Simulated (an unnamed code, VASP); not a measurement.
# One calculation of BiAsS, two programs

```
CELL_PARAMETERS angstrom
4.51812 0.00000 0.00000
0.00000 6.62589 0.00000
0.00000 0.00000 11.27997
ATOMIC_POSITIONS crystal
Bi 0.25975 0.98336 0.09101
Bi 0.24025 0.01664 0.59101
Bi 0.74025 0.48336 0.40899
Bi 0.75975 0.51664 0.90899
As 0.24264 0.58629 0.57131
As 0.25736 0.41371 0.07131
As 0.75736 0.08629 0.92869
As 0.74264 0.91371 0.42869
S 0.24446 0.56788 0.24914
S 0.25554 0.43212 0.74914
S 0.75554 0.06788 0.25086
S 0.74446 0.93212 0.75086
```

Change from the starting cell: the structure that the rattled cell fell into.

Alike in both runs: functional PBE; k mesh 4 × 4 × 2; occupations gaussian, width 0.1 eV; no spin polarisation.

The unnamed code relaxed the structure, and its values are those at the end. VASP's run is a single point on that final structure, the one shown.

|  | VASP | unnamed code |
| --- | --- | --- |
| version | VASP 6.6.1 | unnamed code |
| potentials or method | VASP PAW PBE potentials, release 64 (Bi_d, As, S), cutoff 500 eV | scalar-relativistic, plane waves, PAW |
| valence electrons in the cell | 104 | 144 |

|  | VASP | unnamed code | unnamed code less VASP |
| --- | --- | --- | --- |
| gap on the k mesh at the Fermi level (eV) | none | none | - |
| pressure (GPa) | -0.2 | -0.2 | -0.01 |
| rms of the force components (eV/Å) | 0.017 | 0.019 | +0.0019 |

A gap of «none» marks a metal or a gap that the smearing closes. VASP's potentials hold 104 valence electrons a cell and the unnamed code's 144, so a difference there can come from the potentials and not from the codes.

Neither program's run includes spin-orbit coupling.

Cost of the runs:

- unnamed code: 85 s of wall time on 1 thread of an AMD EPYC 9R45 (Zen 5), started by `dft run input.yaml --threads 1 --pin off --max-ram 2560MiB --backend cpu --events-out ev --progress --plain --runs-dir out`.

Each run was timed once on a shared host, so it is rough. The unnamed code's time covers its whole relaxation, of 6 steps. The unnamed code was a development build. These times show the scale of the cost.
